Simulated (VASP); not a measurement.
# CoSi (WC type) (P-6m2) in VASP: a series of runs

CoSi (WC type) is run at these levels: PBE; tasks: relaxation of shape and atoms at fixed volume.

All numbers are computed with VASP 6.6.1; they aren't measurements. Logs are shortened: lines on timing, memory, paths and dates and some standing lists are left out, and cuts for length are marked.

### 1 The cell of the first run

The structure is hexagonal, space group P-6m2 (No. 187). Conventional cell: a = 3.016 Å, b = 3.016 Å, c = 2.284 Å, α = 90.00°, β = 90.00°, γ = 120.00°. Within 2.8 Å of Co (site symmetry -6m2) lie 6 Si at 2.08 Å and 2 Co at 2.28 Å. Within 2.8 Å of Si (site symmetry -6m2) lie 6 Co at 2.08 Å and 2 Si at 2.28 Å.

### 2 Relaxation of shape and atoms at fixed volume, PBE

File INCAR:

```
PREC = Accurate
ENCUT = 600
EDIFF = 1E-7
ISMEAR = -1
SIGMA = 0.05
LREAL = False
LASPH = True
NELM = 120
ALGO = Normal
ISIF = 4
LWAVE = False
LCHARG = False
GGA = PE
IBRION = 2
NSW = 50
EDIFFG = -0.005
GGA_COMPAT = False
NELMIN = 4
```

File KPOINTS:

```
regular mesh
0
Gamma
  16 16 14
```

File POSCAR:

```
CoSi
1.0
    3.0162075248      0.0000000000      0.0000000000
   -1.5081037624      2.6121123396      0.0000000000
    0.0000000000      0.0000000000      2.2836769214
Co Si
1 1
Direct
    0.0000000000      0.0000000000      0.0000000000
    0.3333333333      0.6666666667      0.5000000000
```

Potentials or basis: VASP PAW PBE potentials, release 64 (Co, Si).

Run with:

```bash
$ cat potpaw_PBE.64/Co/POTCAR potpaw_PBE.64/Si/POTCAR > POTCAR
$ mpirun -np 1 vasp_std > vasp.out
```

OUTCAR:

```text
PREC = Accurate
   ENCUT = 600
   EDIFF = 1E-7
   ISMEAR = -1
   LREAL = False
   LASPH = True
   NELM = 120
   ISIF = 4
   GGA = PE
   IBRION = 2
   NSW = 50
   EDIFFG = -0.005
   NELMIN = 4

 ion  position               nearest neighbor table
   1  0.000  0.000  0.000-   2 2.08   2 2.08   2 2.08   2 2.08   2 2.08   2 2.08
   2  0.333  0.667  0.500-   1 2.08   1 2.08   1 2.08   1 2.08   1 2.08   1 2.08

  LATTYP: Found a hexagonal cell.
 ALAT       =     3.0162075248
 C/A-ratio  =     0.7571352112

  Lattice vectors:

 A1 = (   3.0162075248,   0.0000000000,   0.0000000000)
 A2 = (  -1.5081037624,   2.6121123396,   0.0000000000)
 A3 = (   0.0000000000,   0.0000000000,   2.2836769214)

Analysis of symmetry for initial positions (statically):
=====================================================================
 Subroutine PRICEL returns:
 Original cell was already a primitive cell.

 Routine SETGRP: Setting up the symmetry group for a
 hexagonal supercell.

 Subroutine GETGRP returns: Found 12 space group operations
 (whereof 12 operations were pure point group operations)
 out of a pool of 24 trial point group operations.

The static configuration has the point symmetry D_3h.

Analysis of symmetry for dynamics (positions and initial velocities):
=====================================================================
 Subroutine PRICEL returns:
 Original cell was already a primitive cell.

 Routine SETGRP: Setting up the symmetry group for a
 hexagonal supercell.

 Subroutine GETGRP returns: Found 12 space group operations
 (whereof 12 operations were pure point group operations)
 out of a pool of 24 trial point group operations.

The dynamic configuration has the point symmetry D_3h.

 Subroutine INISYM returns: Found 12 space group operations
 (whereof 12 operations are pure point group operations),
 and found     1 'primitive' translations

----------------------------------------------------------------------------------------

                                     Primitive cell

  volume of cell :      17.9923

  direct lattice vectors                    reciprocal lattice vectors
     3.016207525  0.000000000  0.000000000     0.331542174  0.191415963  0.000000000
    -1.508103762  2.612112340  0.000000000     0.000000000  0.382831927  0.000000000
     0.000000000  0.000000000  2.283676921     0.000000000  0.000000000  0.437890312

  length of vectors
     3.016207525  3.016207525  2.283676921     0.382831927  0.382831927  0.437890312

  position of ions in fractional coordinates (direct lattice)
     0.000000000  0.000000000  0.000000000
     0.333333333  0.666666667  0.500000000

  ion indices of the primitive-cell ions
   primitive index   ion index
                 1           1
                 2           2

----------------------------------------------------------------------------------------

 KPOINTS: regular mesh

Automatic generation of k-mesh.
 Grid dimensions read from file:
 generate k-points for:   16   16   14

 Generating k-lattice:

  Cartesian coordinates                     Fractional coordinates (reciprocal lattice)
     0.020721386  0.011963498  0.000000000     0.062500000 -0.000000000  0.000000000
     0.000000000  0.023926995  0.000000000     0.000000000  0.062500000  0.000000000
     0.000000000  0.000000000  0.031277879     0.000000000  0.000000000  0.071428571

  Length of vectors
     0.023926995  0.023926995  0.031277879

  Shift w.r.t. Gamma in fractional coordinates (k-lattice)
     0.000000000  0.000000000  0.000000000

 Subroutine IBZKPT returns following result:
 ===========================================

 Found    240 irreducible k-points:

 Following reciprocal coordinates:
            Coordinates               Weight
  0.000000  0.000000  0.000000      1.000000
  0.062500  0.000000  0.000000      6.000000
  0.125000  0.000000  0.000000      6.000000
  0.187500  0.000000  0.000000      6.000000
  0.250000  0.000000  0.000000      6.000000
  0.312500  0.000000  0.000000      6.000000
[... 16 lines left out ...]
  0.187500  0.187500  0.000000      6.000000
  0.250000  0.187500  0.000000     12.000000
 [... further k-points ...]
   k-points           NKPTS =    240   k-points in BZ     NKDIM =    240   number of bands    NBANDS=     10
   number of dos      NEDOS =    301   number of ions     NIONS =      2
   total plane-waves  NPLWV =  10368
   dimension x,y,z NGX =    24 NGY =   24 NGZ =   18
   dimension x,y,z NGXF=    48 NGYF=   48 NGZF=   36
   ions per type =               1   1
   NGX,Y,Z   is equivalent  to a cutoff of  13.23, 13.23, 13.10 a.u.
   NGXF,Y,Z  is equivalent  to a cutoff of  26.46, 26.46, 26.21 a.u.
 SYSTEM =  unknown system
   PREC   = accura    normal or accurate (medium, high low for compatibility)
   ISTART =      0    job   : 0-new  1-cont  2-samecut
   ICHARG =      2    charge: 1-file 2-atom 10-const
   ISPIN  =      1    spin polarized calculation?
   LNONCOLLINEAR =      F non collinear calculations
   LSORBIT =      F    spin-orbit coupling
   LASPH  =      T    aspherical Exc in radial PAW
   ENCUT  =  600.0 eV  44.10 Ry    6.64 a.u.   6.02  6.02  4.56*2*pi/ulx,y,z
   NELM   =    120;   NELMIN=  4; NELMDL= -5     # of ELM steps
   EDIFF  = 0.1E-06   stopping-criterion for ELM
   LREAL  =      F    real-space projection
   EDIFFG = -.5E-02   stopping-criterion for IOM
   NSW    =     50    number of steps for IOM
   IBRION =      2    ionic relax: 0-MD 1-quasi-New 2-CG
   NFREE  =      1    steps in history (QN), initial steepest desc. (CG)
   ISIF   =      4    stress and relaxation
   ISYM   =      2    0-nonsym 1-usesym 2-fastsym
   POTIM  = 0.5000    time-step for ionic-motion
   TEBEG  =    0.0;   TEEND  =   0.0 temperature during run
   PSTRESS=    0.0 pullay stress
   NELECT =      13.0000    total number of electrons
   NUPDOWN=      -1.0000    fix difference up-down
   EMIN   =  10.00;   EMAX   =-10.00  energy-range for DOS
   EFERMI =   0.00;   METHOD = LEGACY
   ISMEAR =    -1;   SIGMA  =   0.05  broadening in eV -4-tet -1-fermi 0-gaus
   EFERMI_NEDOS =   21; number of points for ismear=-14 and -15
   IALGO  =     38    algorithm
   IMIX   =      4    mixing-type and parameters
     AMIX     =   0.40;   BMIX     =  1.00
     AMIX_MAG =   1.60;   BMIX_MAG =  1.00
  volume/ion in A,a.u.               =       9.00        60.71
  Fermi-wavevector in a.u.,A,eV,Ry     =   1.469017  2.776039 29.361506  2.158010
  Thomas-Fermi vector in A             =   2.584445
   LORBIT       =      0    0 simple, 1 ext, 2 COOP (PROOUT), +10 PAW based schemes
   GGA     = PE    functional components
   LHFCALC =     F    Hartree Fock is set to
   AEXX    =    0.0000 exact exchange contribution
   IVDW    =     0    specifies the selected vdW correction
   LEPSILON=     F    determine dielectric tensor
   LRPA    =     F    only Hartree local field effects (RPA)
 conjugate gradient relaxation of ions
 non-spin polarized calculation
  energy-cutoff  :      600.00
  volume of cell :       17.99
 maximum number of plane-waves:       615
   NGX = 13   NGY = 13   NGZ =  9

--------------------------------------- Ionic step        1  -------------------------------------------

 number of electron      13.0000008 magnetization

 Free energy of the ion-electron system (eV)
  ---------------------------------------------------
  ext. energy  EPLUGINS =         0.00000000
  ---------------------------------------------------
  free energy    TOTEN  =       -11.25351882 eV

  energy without entropy =      -11.24811552  energy(sigma->0) =      -11.25081717

------------------------ aborting loop because EDIFF is reached ----------------------------------------

  FORCE on cell =-STRESS in cart. coord.  units (eV):
  Direction    XX          YY          ZZ          XY          YZ          ZX
  --------------------------------------------------------------------------------------
  -------------------------------------------------------------------------------------
  Total       12.2901653     12.2901653     16.9896435      0.0000000     -0.0000000      0.0000000
  in kB     1094.4113130   1094.4113130   1512.8891743      0.0000000     -0.0000000      0.0000000
  external PRESSURE =    1233.9039334 kB  Pullay stress =       0.0000000 kB

 VOLUME and BASIS-vectors are now :
 -----------------------------------------------------------------------------
  energy-cutoff  :      600.00
  volume of cell :       17.99
      direct lattice vectors                 reciprocal lattice vectors
     3.016207525  0.000000000  0.000000000     0.331542174  0.191415963  0.000000000
    -1.508103762  2.612112340  0.000000000     0.000000000  0.382831927  0.000000000
     0.000000000  0.000000000  2.283676921     0.000000000  0.000000000  0.437890312
[... 37 lines left out ...]
 POSITION                                       TOTAL-FORCE (eV/Angst)
 -----------------------------------------------------------------------------------
      0.00000      0.00000      0.00000        -0.000000     -0.000000      0.000000
     -0.00000      1.67795      1.22984         0.000000      0.000000     -0.000000
 -----------------------------------------------------------------------------------
    total drift:                                0.000000     -0.000000      0.000000

  FREE ENERGIE OF THE ION-ELECTRON SYSTEM (eV)
  ---------------------------------------------------
  free  energy   TOTEN  =       -11.3857741891 eV

  energy  without entropy=      -11.3787893262  energy(sigma->0) =      -11.38228176

--------------------------------------- Ionic step        3  -------------------------------------------

 number of electron      13.0000001 magnetization

 Free energy of the ion-electron system (eV)
  ---------------------------------------------------
  ext. energy  EPLUGINS =         0.00000000
  ---------------------------------------------------
  free energy    TOTEN  =       -11.38680131 eV

  energy without entropy =      -11.38008768  energy(sigma->0) =      -11.38344450

 E-fermi :  15.3779     XC(G=0): -13.7376

 val. band max:       15.3715640548   @ k =   0.3750   0.1875   0.0714
 cond. band min:      15.3923885770   @ k =   0.1875   0.1875   0.0000
 fundamental gap:      0.0208245222
 Fermi energy:        15.3779341025

 k-point     1 :       0.0000    0.0000    0.0000
  band No.  band energies     occupation
      1       0.1156      2.00000
      2      10.0870      2.00000
      3      11.1142      2.00000
      4      11.1142      2.00000
      5      13.5583      2.00000
      6      13.5583      2.00000
      7      21.5058      0.00000
      8      21.5058      0.00000
      9      22.5902      0.00000
     10      22.7230      0.00000

 k-point     2 :       0.0625    0.0000    0.0000
  band No.  band energies     occupation
      1       0.2067      2.00000
      2      10.0600      2.00000
      3      11.0514      2.00000
      4      11.1663      2.00000
      5      13.5163      2.00000
      6      13.5495      2.00000
      7      20.8312      0.00000
      8      21.0995      0.00000
      9      22.5336      0.00000
     10      22.8504      0.00000
[... 274 lines left out ...]
 k-point    24 :       0.2500    0.1875    0.0000
  band No.  band energies     occupation
      1       3.2017      2.00000
      2       8.1773      2.00000
      3      10.0432      2.00000
      4      12.6643      2.00000
      5      12.8205      2.00000
      6      13.2489      2.00000
      7      14.6021      2.00000
      8      15.9716      0.00001
      9      25.2729      0.00000
     10      26.4847      0.00000

 [... further k-points ...]
[... 5 lines left out ...]
  --------------------------------------------------------------------------------------
  -------------------------------------------------------------------------------------
  Total       12.8155040     12.8155040     12.8139731      0.0000000      0.0000000      0.0000000
  in kB     1141.1915325   1141.1915326   1141.0552058      0.0000000      0.0000000      0.0000000
  external PRESSURE =    1141.1460903 kB  Pullay stress =       0.0000000 kB

 VOLUME and BASIS-vectors are now :
 -----------------------------------------------------------------------------
  energy-cutoff  :      600.00
  volume of cell :       17.99
      direct lattice vectors                 reciprocal lattice vectors
     2.917415207  0.000000000  0.000000000     0.342769174  0.197897875  0.000000000
    -1.458707603  2.526555682  0.000000000     0.000000000  0.395795750  0.000000000
     0.000000000 -0.000000000  2.440959740     0.000000000 -0.000000000  0.409674926

 POSITION                                       TOTAL-FORCE (eV/Angst)
 -----------------------------------------------------------------------------------
      0.00000      0.00000      0.00000        -0.000000     -0.000000      0.000000
     -0.00000      1.68437      1.22048         0.000000      0.000000      0.000000
 -----------------------------------------------------------------------------------
    total drift:                                0.000000     -0.000000      0.000000

  FREE ENERGIE OF THE ION-ELECTRON SYSTEM (eV)
  ---------------------------------------------------
  free  energy   TOTEN  =       -11.3868013119 eV

  energy  without entropy=      -11.3800876822  energy(sigma->0) =      -11.38344450

 reached required accuracy - stopping structural energy minimisation
```

Run time: 45 s. Hardware: 1 thread of Intel Xeon Platinum 8488C (Sapphire Rapids), shared host; peak memory 0.18 GiB.

What came out:

```yaml
Free_energy: -11.3868 eV
Energy_gained_by_relaxing: 66.6 meV/atom
Ionic_steps: 3
Pressure_after_relaxing: 114.1 GPa
Band_gap_on_the_k_mesh: zero (an odd number of electrons rules out a gap without spin polarisation)
```

Step by step:
```csv
step,energy change (eV),largest force (eV/Å),pressure (GPa),volume (Å³)
1,0.0000,0.0000,123.39,17.99
2,-0.1323,0.0000,113.34,17.99
3,-0.1333,0.0000,114.11,17.99
```

Final structure:
```
Co Si
1.0
     2.91742    0.00000    0.00000
    -1.45871    2.52656    0.00000
     0.00000    0.00000    2.44096
Co Si
1 1
Direct
  0.00000 0.00000 0.00000
  0.33333 0.66667 0.50000
```

Caveat: the run has no spin polarisation. Spin polarisation is off, so any magnetic state and its effect on volume and gap are missing.

[end of part 1 of 2]
